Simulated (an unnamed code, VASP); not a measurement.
One calculation of Ga3As3CO, two programs

```
CELL_PARAMETERS angstrom
4.01370 0.00000 0.00000
0.00000 5.67623 0.00000
0.00000 0.00000 23.33527
ATOMIC_POSITIONS crystal
Ga 0.50000 0.50000 0.17141
Ga 0.00000 0.06538 0.26800
Ga 0.50000 0.48946 0.32285
As 0.00000 0.25000 0.17141
As 0.50000 0.81022 0.25049
As 0.00000 0.28876 0.35934
O 0.16667 0.62209 0.48361
C 0.16667 0.62209 0.53290
```

Alike in both runs: task single point; functional PBE; dispersion D3(BJ); k mesh 7 × 5 × 1; occupations gaussian, width 0.05 eV; no spin polarisation.

|  | VASP | unnamed code |
| --- | --- | --- |
| version | VASP 6.6.1 | unnamed code |
| potentials or method | VASP PAW PBE potentials, release 64 (Ga_d, As_d, O, C) | scalar-relativistic, plane waves, PAW |
| plane-wave cutoff (eV) | 520 | 420 |
| valence electrons in the cell | 94 | 94 |

|  | VASP | unnamed code | unnamed code less VASP |
| --- | --- | --- | --- |
| gap on the k mesh at the Fermi level (eV) | 0.40 | 0.41 | +0.003 |
| least direct gap on the mesh (eV) | 0.75 | 0.75 | +0.003 |
| rms of the force components (eV/Å) | 0.378 | 0.543 | +0.1651 |

Noted on VASP's run: the standard files for N, O and F lose accuracy on very short bonds.

How long it took:

|  | VASP | unnamed code |
| --- | --- | --- |
| wall time | not given | 24 s |
| run on | 1 core | 2 threads |
| processor | Intel Xeon Platinum 8375C (Ice Lake) | Intel Xeon Platinum 8488C (Sapphire Rapids) |
| launch command | `mpirun -np 1 vasp_std > vasp.out` | `dft run input.yaml --threads 2 --pin off --max-ram 6144MiB --backend cpu --events-out ev --progress --plain --runs-dir out` |

Each time is that of a single run on a host shared with other jobs, which can slow it. A run may also have computed things that aren't shown. The unnamed code was a development build. These times show the scale of the cost.
